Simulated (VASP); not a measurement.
# AlP (Imm2) in VASP: a series of runs

AlP is run at these levels: PBE; tasks: single point.

All numbers are computed with VASP 6.6.1; they aren't measurements. Logs are shortened: lines on timing, memory, paths and dates and some standing lists are left out, and cuts for length are marked.

## (1) The cell of the first run

The structure is orthorhombic, space group Imm2 (No. 44). Conventional cell: a = 3.854 Å, b = 3.854 Å, c = 5.451 Å, α = 90.00°, β = 90.00°, γ = 90.00°. Al (site symmetry mm2) has 4 P at 2.35 to 2.37 Å within 3.1 Å. P (site symmetry mm2) has 4 Al at 2.35 to 2.37 Å within 3.1 Å.

## (2) Single point, PBE

File INCAR:

```
SYSTEM = AlP
PREC = Accurate
ENCUT = 500
EDIFF = 1E-6
ISMEAR = 0
SIGMA = 0.01
LREAL = .FALSE.
LASPH = .TRUE.
NELM = 120
ALGO = Normal
ISIF = 2
LWAVE = .FALSE.
LCHARG = .FALSE.
GGA = PE
NBANDS = 11
GGA_COMPAT = .FALSE.
```

File KPOINTS:

```
regular mesh
0
G
  6 6 6
  0 0 0
```

File POSCAR:

```
AlP
1.0
    0.0000000000      2.7255000000      2.7255000000
    2.7255000000      0.0000000000      2.7255000000
    2.7255000000      2.7255000000      0.0000000000
Al P
1 1
Direct
   -0.0045863144      0.0045863144      0.0045863144
    0.2500000000      0.2500000000      0.2500000000
```

Potentials or basis: VASP PAW PBE potentials, release 64 (Al, P).

Run with:

```
> cat potpaw_PBE.64/Al/POTCAR potpaw_PBE.64/P/POTCAR > POTCAR
> mpirun -np 1 vasp_std > vasp.out
```

OUTCAR:

```text
SYSTEM = AlP
   PREC = Accurate
   ENCUT = 500
   EDIFF = 1E-6
   ISMEAR = 0
   LREAL = .FALSE.
   LASPH = .TRUE.
   NELM = 120
   ISIF = 2
   GGA = PE

 ion  position               nearest neighbor table
   1  0.995  0.005  0.005-   2 2.35   2 2.35   2 2.37   2 2.37
   2  0.250  0.250  0.250-   1 2.35   1 2.35   1 2.37   1 2.37

  LATTYP: Found a face centered cubic cell.
 ALAT       =     5.4510000000

  Lattice vectors:

 A1 = (   0.0000000000,   2.7255000000,   2.7255000000)
 A2 = (   2.7255000000,   0.0000000000,   2.7255000000)
 A3 = (   2.7255000000,   2.7255000000,   0.0000000000)

Analysis of symmetry for initial positions (statically):
=====================================================================
 Subroutine PRICEL returns:
 Original cell was already a primitive cell.

 Routine SETGRP: Setting up the symmetry group for a
 face centered cubic supercell.

 Subroutine GETGRP returns: Found  4 space group operations
 (whereof  4 operations were pure point group operations)
 out of a pool of 48 trial point group operations.

The static configuration has the point symmetry C_2v.

Analysis of symmetry for dynamics (positions and initial velocities):
=====================================================================
 Subroutine PRICEL returns:
 Original cell was already a primitive cell.

 Routine SETGRP: Setting up the symmetry group for a
 face centered cubic supercell.

 Subroutine GETGRP returns: Found  4 space group operations
 (whereof  4 operations were pure point group operations)
 out of a pool of 48 trial point group operations.

The dynamic configuration has the point symmetry C_2v.

 Subroutine INISYM returns: Found  4 space group operations
 (whereof  4 operations are pure point group operations),
 and found     1 'primitive' translations

----------------------------------------------------------------------------------------

                                     Primitive cell

  volume of cell :      40.4919

  direct lattice vectors                    reciprocal lattice vectors
     0.000000000  2.725500000  2.725500000    -0.183452578  0.183452578  0.183452578
     2.725500000  0.000000000  2.725500000     0.183452578 -0.183452578  0.183452578
     2.725500000  2.725500000  0.000000000     0.183452578  0.183452578 -0.183452578

  length of vectors
     3.854439064  3.854439064  3.854439064     0.317749185  0.317749185  0.317749185

  position of ions in fractional coordinates (direct lattice)
     0.995413686  0.004586314  0.004586314
     0.250000000  0.250000000  0.250000000

  ion indices of the primitive-cell ions
   primitive index   ion index
                 1           1
                 2           2

----------------------------------------------------------------------------------------

 KPOINTS: regular mesh

Automatic generation of k-mesh.
 Grid dimensions read from file:
 generate k-points for:    6    6    6

 Generating k-lattice:

  Cartesian coordinates                     Fractional coordinates (reciprocal lattice)
    -0.030575430  0.030575430  0.030575430     0.166666667  0.000000000  0.000000000
     0.030575430 -0.030575430  0.030575430     0.000000000  0.166666667  0.000000000
     0.030575430  0.030575430 -0.030575430     0.000000000  0.000000000  0.166666667

  Length of vectors
     0.052958198  0.052958198  0.052958198

  Shift w.r.t. Gamma in fractional coordinates (k-lattice)
     0.000000000  0.000000000  0.000000000

 Subroutine IBZKPT returns following result:
 ===========================================

 Found     46 irreducible k-points:

 Following reciprocal coordinates:
            Coordinates               Weight
  0.000000  0.000000  0.000000      1.000000
  0.166667  0.000000  0.000000      4.000000
  0.000000  0.166667  0.000000      4.000000
  0.333333  0.000000  0.000000      4.000000
  0.000000  0.333333  0.000000      4.000000
  0.500000  0.000000  0.000000      2.000000
[... 16 lines left out ...]
  0.000000 -0.166667  0.166667      2.000000
 -0.333333 -0.166667 -0.166667      2.000000
 [... further k-points ...]
   k-points           NKPTS =     46   k-points in BZ     NKDIM =     46   number of bands    NBANDS=     11
   number of dos      NEDOS =    301   number of ions     NIONS =      2
   total plane-waves  NPLWV =  21952
   dimension x,y,z NGX =    28 NGY =   28 NGZ =   28
   dimension x,y,z NGXF=    56 NGYF=   56 NGZF=   56
   ions per type =               1   1
   NGX,Y,Z   is equivalent  to a cutoff of  12.08, 12.08, 12.08 a.u.
   NGXF,Y,Z  is equivalent  to a cutoff of  24.15, 24.15, 24.15 a.u.
 SYSTEM =  AlP
   PREC   = accura    normal or accurate (medium, high low for compatibility)
   ISTART =      0    job   : 0-new  1-cont  2-samecut
   ICHARG =      2    charge: 1-file 2-atom 10-const
   ISPIN  =      1    spin polarized calculation?
   LNONCOLLINEAR =      F non collinear calculations
   LSORBIT =      F    spin-orbit coupling
   LASPH  =      T    aspherical Exc in radial PAW
   ENCUT  =  500.0 eV  36.75 Ry    6.06 a.u.   7.03  7.03  7.03*2*pi/ulx,y,z
   NELM   =    120;   NELMIN=  2; NELMDL= -5     # of ELM steps
   EDIFF  = 0.1E-05   stopping-criterion for ELM
   LREAL  =      F    real-space projection
   EDIFFG = 0.1E-04   stopping-criterion for IOM
   NSW    =      0    number of steps for IOM
   IBRION =     -1    ionic relax: 0-MD 1-quasi-New 2-CG
   NFREE  =      0    steps in history (QN), initial steepest desc. (CG)
   ISIF   =      2    stress and relaxation
   ISYM   =      2    0-nonsym 1-usesym 2-fastsym
   POTIM  = 0.5000    time-step for ionic-motion
   TEBEG  =    0.0;   TEEND  =   0.0 temperature during run
   PSTRESS=    0.0 pullay stress
   NELECT =       8.0000    total number of electrons
   NUPDOWN=      -1.0000    fix difference up-down
   EMIN   =  10.00;   EMAX   =-10.00  energy-range for DOS
   EFERMI =   0.00;   METHOD = LEGACY
   ISMEAR =     0;   SIGMA  =   0.01  broadening in eV -4-tet -1-fermi 0-gaus
   EFERMI_NEDOS =   21; number of points for ismear=-14 and -15
   IALGO  =     38    algorithm
   IMIX   =      4    mixing-type and parameters
     AMIX     =   0.40;   BMIX     =  1.00
     AMIX_MAG =   1.60;   BMIX_MAG =  1.00
  volume/ion in A,a.u.               =      20.25       136.63
  Fermi-wavevector in a.u.,A,eV,Ry     =   0.953488  1.801831 12.369596  0.909140
  Thomas-Fermi vector in A             =   2.082148
   LORBIT       =      0    0 simple, 1 ext, 2 COOP (PROOUT), +10 PAW based schemes
   GGA     = PE    functional components
   LHFCALC =     F    Hartree Fock is set to
   AEXX    =    0.0000 exact exchange contribution
   IVDW    =     0    specifies the selected vdW correction
   LEPSILON=     F    determine dielectric tensor
   LRPA    =     F    only Hartree local field effects (RPA)
 non-spin polarized calculation
 Gauss-broadening in eV      SIGMA  =   0.01
  energy-cutoff  :      500.00
  volume of cell :       40.49
 maximum number of plane-waves:      1056
   NGX = 13   NGY = 13   NGZ = 13

 number of electron       8.0000000 magnetization

 Free energy of the ion-electron system (eV)
  ---------------------------------------------------
  ext. energy  EPLUGINS =         0.00000000
  ---------------------------------------------------
  free energy    TOTEN  =       -10.35583143 eV

  energy without entropy =      -10.35583143  energy(sigma->0) =      -10.35583143

 E-fermi :   4.7859     XC(G=0):  -9.2262

 val. band max:        4.6984869508   @ k =   0.0000   0.0000   0.0000
 cond. band min:       6.1945002404   @ k =   0.0000   0.5000   0.5000
 fundamental gap:      1.4960132896
 Fermi energy:         4.7858889613

 k-point     1 :       0.0000    0.0000    0.0000
  band No.  band energies     occupation
      1      -6.9045      2.00000
      2       4.5602      2.00000
      3       4.6312      2.00000
      4       4.6985      2.00000
      5       7.9773      0.00000
      6       9.1716      0.00000
      7       9.1949      0.00000
      8       9.2224      0.00000
      9      13.4674      0.00000
     10      13.4709      0.00000
     11      14.9514      0.00000

 k-point     2 :       0.1667    0.0000    0.0000
  band No.  band energies     occupation
      1      -6.5986      2.00000
      2       2.7209      2.00000
      3       4.3618      2.00000
      4       4.4501      2.00000
      5       8.2905      0.00000
      6       9.6081      0.00000
      7       9.6681      0.00000
      8      10.3130      0.00000
      9      12.8008      0.00000
     10      12.8149      0.00000
     11      15.5172      0.00000

 k-point     3 :       0.0000    0.1667    0.0000
  band No.  band energies     occupation
      1      -6.6007      2.00000
      2       2.7882      2.00000
      3       4.3214      2.00000
      4       4.4135      2.00000
      5       8.2698      0.00000
      6       9.5949      0.00000
      7       9.6583      0.00000
      8      10.3296      0.00000
      9      12.8360      0.00000
     10      12.8555      0.00000
     11      15.5059      0.00000

 k-point     4 :       0.3333    0.0000    0.0000
  band No.  band energies     occupation
      1      -5.7998      2.00000
      2       0.2466      2.00000
      3       3.9847      2.00000
      4       4.0727      2.00000
      5       7.7117      0.00000
      6       9.6479      0.00000
      7       9.7513      0.00000
      8      12.5832      0.00000
      9      13.7128      0.00000
     10      13.7604      0.00000
     11      14.9922      0.00000
[... 239 lines left out ...]
 k-point    22 :      -0.1667    0.1667    0.0000
  band No.  band energies     occupation
      1      -6.1228      2.00000
      2       1.5763      2.00000
      3       2.9954      2.00000
      4       4.3241      2.00000
      5       8.9942      0.00000
      6       9.6823      0.00000
      7       9.9514      0.00000
      8      10.8187      0.00000
      9      11.8338      0.00000
     10      14.6205      0.00000
     11      17.0793      0.00000

 k-point    23 :       0.0000   -0.1667    0.1667
  band No.  band energies     occupation
      1      -6.1269      2.00000
      2       1.6326      2.00000
      3       2.9936      2.00000
      4       4.2559      2.00000
      5       8.9683      0.00000
      6       9.6645      0.00000
      7       9.9941      0.00000
      8      10.8026      0.00000
      9      11.8335      0.00000
     10      14.6893      0.00000
     11      17.0551      0.00000

 k-point    24 :      -0.3333   -0.1667   -0.1667
  band No.  band energies     occupation
      1      -6.1186      2.00000
      2       1.5205      2.00000
      3       3.0015      2.00000
      4       4.3874      2.00000
      5       9.0217      0.00000
      6       9.7031      0.00000
      7       9.9073      0.00000
      8      10.8355      0.00000
      9      11.8294      0.00000
     10      14.5521      0.00000
     11      17.0635      0.00000

 [... further k-points ...]

------------------------ aborting loop because EDIFF is reached ----------------------------------------

  FORCE on cell =-STRESS in cart. coord.  units (eV):
  Direction    XX          YY          ZZ          XY          YZ          ZX
  --------------------------------------------------------------------------------------
  -------------------------------------------------------------------------------------
  Total        0.6775910      0.6864273      0.6864273      0.0000000      0.2207482      0.0000000
  in kB       26.8107947     27.1604275     27.1604275      0.0000000      8.7345235      0.0000000
  external PRESSURE =      27.0438832 kB  Pullay stress =       0.0000000 kB

 VOLUME and BASIS-vectors are now :
 -----------------------------------------------------------------------------
  energy-cutoff  :      500.00
  volume of cell :       40.49
      direct lattice vectors                 reciprocal lattice vectors
     0.000000000  2.725500000  2.725500000    -0.183452578  0.183452578  0.183452578
     2.725500000  0.000000000  2.725500000     0.183452578 -0.183452578  0.183452578
     2.725500000  2.725500000  0.000000000     0.183452578  0.183452578 -0.183452578

 POSITION                                       TOTAL-FORCE (eV/Angst)
 -----------------------------------------------------------------------------------
      0.02500      2.72550      2.72550        -0.259000      0.000000      0.000000
      1.36275      1.36275      1.36275         0.259000     -0.000000     -0.000000
 -----------------------------------------------------------------------------------
    total drift:                                0.000002      0.000000      0.000000

  FREE ENERGIE OF THE ION-ELECTRON SYSTEM (eV)
  ---------------------------------------------------
  free  energy   TOTEN  =       -10.3558314263 eV

  energy  without entropy=      -10.3558314263  energy(sigma->0) =      -10.35583143
```

Wall time 15 s (1 thread of Intel Xeon 6975P-C, shared host); peak memory 0.16 GiB.

Results:

```
Free energy            : -10.3558 eV
Pressure               : 2.7 GPa
Largest force          : 0.259 eV/Å
Band gap on the k mesh : 1.50 eV, indirect (least direct gap 3.28 eV)
```

Forces on the atoms (eV/Å):
```
Al  -0.259  0.000  0.000
P    0.259  0.000  0.000
```

Stress tensor (GPa, compression positive):
```
2.68 0.00 0.00
0.00 2.72 0.87
0.00 0.87 2.72
```

## (3) Single point, PBE

File INCAR:

```
SYSTEM = AlP
ALGO     = Normal         ! electronic algorithm
EDIFF    = 1E-6           ! SCF threshold, eV
ENCUT    = 500            ! plane-wave cutoff, eV
GGA      = PE             ! functional
GGA_COMPAT= .FALSE.      
ISIF     = 2              ! what is computed and relaxed
ISMEAR   = 0              ! smearing method
LASPH    = .TRUE.         ! aspherical terms in the spheres
LCHARG   = .FALSE.        ! write CHGCAR
LREAL    = .FALSE.        ! projectors in reciprocal space
LWAVE    = .FALSE.        ! write WAVECAR
NBANDS   = 11             ! bands
NELM     = 120            ! most SCF steps
PREC     = Accurate       ! precision mode
SIGMA    = 0.01           ! smearing width, eV
```

File KPOINTS:

```
k-points
0
G
  6 6 6
  0 0 0
```

Edit POSCAR of step 2 so:

```diff
@@ -8,3 +8,3 @@
 Direct
-   -0.0045863144      0.0045863144      0.0045863144
+   -0.0091726289      0.0091726289      0.0091726289
     0.2500000000      0.2500000000      0.2500000000
```

Potentials or basis: VASP PAW PBE potentials, release 64 (Al, P).

Run with:

```
> cat potpaw_PBE.64/Al/POTCAR potpaw_PBE.64/P/POTCAR > POTCAR
> mpirun -np 1 vasp_std > vasp.out
```

Wall time 14 s (1 thread of Intel Xeon 6975P-C, shared host); peak memory 0.16 GiB.

It converged, with:

| Item | Value |
| --- | --- |
| Free energy | -10.3461 eV |
| Pressure | 2.8 GPa |
| Largest force | 0.517 eV/Å |
| Band gap on the k mesh | 1.42 eV, indirect (least direct gap 3.21 eV) |

Forces in eV/Å, atoms in the order of the input:
```
Al  -0.517  0.000  0.000
P    0.517  0.000  0.000
```

Stress tensor (GPa, compression positive):
```
2.68 0.00 0.00
0.00 2.82 1.75
0.00 1.75 2.82
```

Levels at points of the mesh, in eV from the valence-band top:
```
           k point  band 1  band 2  band 3  band 4  band 5  band 6  band 7  band 8
(0.00, 0.00, 0.00)  -11.67   -0.28   -0.13    0.00    3.21    4.39    4.43    4.49
(0.50, 0.00, 0.00)   -9.96   -5.76   -0.96   -0.79    2.72    4.61    4.83    8.16
(0.00, 0.50, 0.00)  -10.00   -5.61   -1.02   -0.83    2.68    4.54    4.75    8.13
(0.50, 0.50, 0.00)   -9.31   -5.46   -2.24   -2.24    1.43    2.33   10.98   10.99
(0.00, 0.50, 0.50)   -9.31   -5.46   -2.32   -2.18    1.42    2.34   10.96   11.00
```
